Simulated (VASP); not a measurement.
Wanted: the native input for a VASP 6.6.1 run.

| Quantity | Value |
| --- | --- |
| Task | single point |
| Functional | PBE |
| Dispersion | D3(BJ) |
| Potentials or basis | VASP PAW PBE potentials, release 64 (Pb_d, O) |
| Cutoff | 520 eV |
| k mesh | 6 × 6 × 1 |
| Occupations | gaussian, width 0.02 eV |
| Spin | no spin polarisation |
| Dipole correction | yes |
| Further INCAR settings | ALGO = Normal; EDIFF = 1e-07; NBANDS = 28 |

The structure of PbO lies in POSCAR:

```
PbO
1.0
    4.3330000000      0.0000000000      0.0000000000
    0.0000000000      4.3330000000      0.0000000000
    0.0000000000      0.0000000000     30.7493267952
Pb O
2 2
Direct
    0.5000000000      0.0000000000      0.4621129917
    0.0000000000      0.5000000000      0.5378870083
    0.0000000000      0.0000000000      0.5000000000
    0.5000000000      0.5000000000      0.5000000000
```

These files were run (other wordings do the same):

INCAR

```
  PREC = Accurate
  ENCUT = 520
  EDIFF = 1E-7
  ISMEAR = 0
  SIGMA = 0.02
  LREAL = F
  LASPH = T
  NELM = 80
  ALGO = Normal
  ISIF = 2
  LWAVE = F
  LCHARG = F
  LDIPOL = T
  IDIPOL = 3
  DIPOL = 0.5 0.5 0.500
  GGA = PE
  IVDW = 12
  NBANDS = 28
```

KPOINTS

```
Automatic mesh
0
Gamma
  6 6 1
```

Potentials or basis: VASP PAW PBE potentials, release 64 (Pb_d, O).

Command:

```bash
$ cat potpaw_PBE.64/Pb_d/POTCAR potpaw_PBE.64/O/POTCAR > POTCAR
$ mpirun -np 1 vasp_std > vasp.out
```

Results of the run:

The largest force is 0.775 eV/Å and the band gap on the k mesh is 2.04 eV. The dispersion energy per atom is -0.121 eV.

Caveat: spin-orbit coupling is left out, which moves the levels of the heavy elements.

Run time: 3.9 min on 1 thread of Intel(R) Xeon(R) Platinum 8559C (Emerald Rapids), with other jobs on the host, peak memory 0.61 GiB.
